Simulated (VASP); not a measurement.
# Al16Zn8BO32 (a cell with a defect): single point with PBEsol

System: Al16Zn8BO32 (a cell with a defect).

```
CELL_PARAMETERS angstrom
8.09081 0.00000 0.00000
0.00000 8.09081 0.00000
0.00000 0.00000 8.09081
ATOMIC_POSITIONS crystal
Zn 0.82744 0.32784 0.41297
Zn 0.37390 0.87440 0.37782
Zn 0.37238 0.37091 0.87417
Zn 0.12589 0.12758 0.12303
Zn 0.87035 0.87290 0.87417
Zn 0.62703 0.62643 0.12301
Zn 0.61974 0.12025 0.63029
Zn 0.11200 0.61254 0.60584
Al 0.49642 0.99696 0.99852
Al 0.74724 0.24778 0.00084
Al 0.74349 0.99542 0.24804
Al 0.00092 0.50146 0.98947
Al 0.24876 0.74930 0.99346
Al 0.99719 0.99943 0.50473
Al 0.49897 0.49768 0.50471
Al 0.24932 0.24674 0.50113
Al 0.26926 0.50541 0.24363
Al 0.49485 0.24404 0.24804
Al 0.74622 0.74986 0.50110
Al 0.24614 0.99474 0.74892
Al 0.74471 0.49986 0.75514
Al 0.00485 0.76981 0.24356
Al 0.99935 0.24519 0.75516
Al 0.49423 0.74666 0.74891
O 0.50786 0.00842 0.23323
O 0.72479 0.22534 0.23272
O 0.51049 0.23290 0.01264
O 0.73235 0.01103 0.01263
O 0.02762 0.52825 0.21919
O 0.23900 0.73952 0.23310
O 0.01360 0.73813 0.01139
O 0.23759 0.51412 0.01144
O 0.01247 0.00940 0.74257
O 0.23544 0.23255 0.73745
O 0.01412 0.22064 0.52719
O 0.23541 0.01195 0.51390
O 0.26249 0.26663 0.26258
O 0.49399 0.48321 0.26188
O 0.48727 0.25806 0.48464
O 0.27672 0.48043 0.48378
O 0.50893 0.51297 0.74255
O 0.73204 0.73594 0.73743
O 0.51146 0.73591 0.51388
O 0.72021 0.51463 0.52713
O 0.76604 0.76308 0.26253
O 0.98267 0.99452 0.26188
O 0.97989 0.77718 0.48373
O 0.75755 0.98778 0.48466
O 0.76086 0.26138 0.76598
O 0.98241 0.48294 0.76435
O 0.98410 0.26486 0.98830
O 0.76431 0.48464 0.98828
O 0.25776 0.75825 0.75836
O 0.48147 0.98198 0.76398
O 0.48350 0.76155 0.98462
O 0.26104 0.98402 0.98463
B 0.99272 0.49321 0.37753
```

```
Program             : VASP 6.6.1
Task                : single point
Functional          : PBEsol
Potentials or basis : VASP PAW PBE potentials, release 64 (Zn, Al, O, B)
Cutoff              : 520 eV
k mesh              : 1 × 1 × 1, shifted
Occupations         : fermi-dirac, width 0.05 eV
Spin                : collinear spin
```

- Pressure: 6.4 GPa
- Largest force: 0.173 eV/Å
- Band gap on the k mesh: 0.69 eV
- Net moment: 1.00 μB per cell
- Site moments: Zn +0.13, +0.00, +0.06 (each value once); Al +0.00, -0.00, +0.01 (each value once); O +0.00, +0.02, +0.06, -0.00, +0.05, +0.01 (each value once); B +0.27 μB
- Valence electrons inside the program's atomic spheres: Zn 11.09, 10.95, 10.91, 10.93, 10.87 (each value once); Al 0.72, 0.71, 0.73, 0.75, 0.70 (each value once); O 5.13, 5.17, 5.12, 5.26, 5.11, 5.14, 5.10 (each value once); B 1.99

Forces on the atoms (eV/Å):
```
Zn   0.060  0.064 -0.011
Zn   0.007  0.006  0.007
Zn   0.008  0.004  0.019
Zn  -0.006  0.001 -0.002
Zn   0.002  0.008  0.019
Zn   0.001 -0.008 -0.001
Zn   0.003  0.005 -0.007
Zn  -0.004 -0.008 -0.013
Al   0.009  0.006  0.005
Al   0.009  0.011  0.017
Al   0.014 -0.004  0.006
Al   0.008  0.008  0.065
Al  -0.014 -0.016  0.015
Al  -0.003  0.001 -0.012
Al   0.006 -0.003 -0.010
Al  -0.033  0.017 -0.012
Al  -0.071 -0.007  0.014
Al  -0.003  0.016  0.006
Al   0.017 -0.036 -0.011
Al  -0.005  0.012 -0.010
Al   0.017 -0.004 -0.015
Al  -0.007 -0.072  0.016
Al  -0.005  0.019 -0.015
Al   0.014 -0.007 -0.011
O    0.032  0.029 -0.043
O   -0.037 -0.041 -0.050
O    0.021 -0.047  0.018
O   -0.047  0.021  0.018
O    0.054  0.055 -0.155
O   -0.022 -0.018 -0.046
O    0.025 -0.023  0.010
O   -0.025  0.027  0.009
O    0.023  0.012 -0.033
O   -0.019 -0.032 -0.024
O    0.039 -0.044  0.044
O   -0.031  0.015  0.034
O    0.033  0.019  0.015
O   -0.012 -0.036  0.046
O   -0.016  0.032 -0.026
O    0.074 -0.013 -0.007
O    0.012  0.026 -0.032
O   -0.031 -0.016 -0.022
O    0.014 -0.029  0.035
O   -0.049  0.039  0.045
O    0.024  0.032  0.017
O   -0.035 -0.010  0.043
O   -0.013  0.081 -0.007
O    0.036 -0.014 -0.030
O    0.010  0.009  0.016
O   -0.017 -0.023  0.047
O   -0.033  0.038 -0.033
O    0.036 -0.030 -0.030
O    0.020  0.019  0.013
O   -0.035 -0.035  0.053
O   -0.029  0.047 -0.034
O    0.042 -0.029 -0.034
B   -0.068 -0.069  0.087
```

Stress tensor (GPa, compression positive):
```
 7.09 -0.46 -1.17
-0.46  7.08 -1.18
-1.17 -1.18  5.15
```

Levels at points of the mesh, in eV from the valence-band top:
Spin up:
```
           k point  band 167  band 168  band 169  band 170  band 171  band 172  band 173  band 174
(0.25, 0.25, 0.25)     -4.20     -4.16     -2.20     -0.02      1.09      1.34      1.98      2.39
```
Spin down:
```tsv
k point	band 167	band 168	band 169	band 170	band 171	band 172
(0.25, 0.25, 0.25)	-4.19	-4.15	-1.86	0.69	1.21	1.57
```

It took 56 min on 1 thread of Intel Xeon 8259CL (shared host), peak memory 1 GiB.

Caveat: the PAW data sets were made with another functional, which shifts forces and pressure a little.
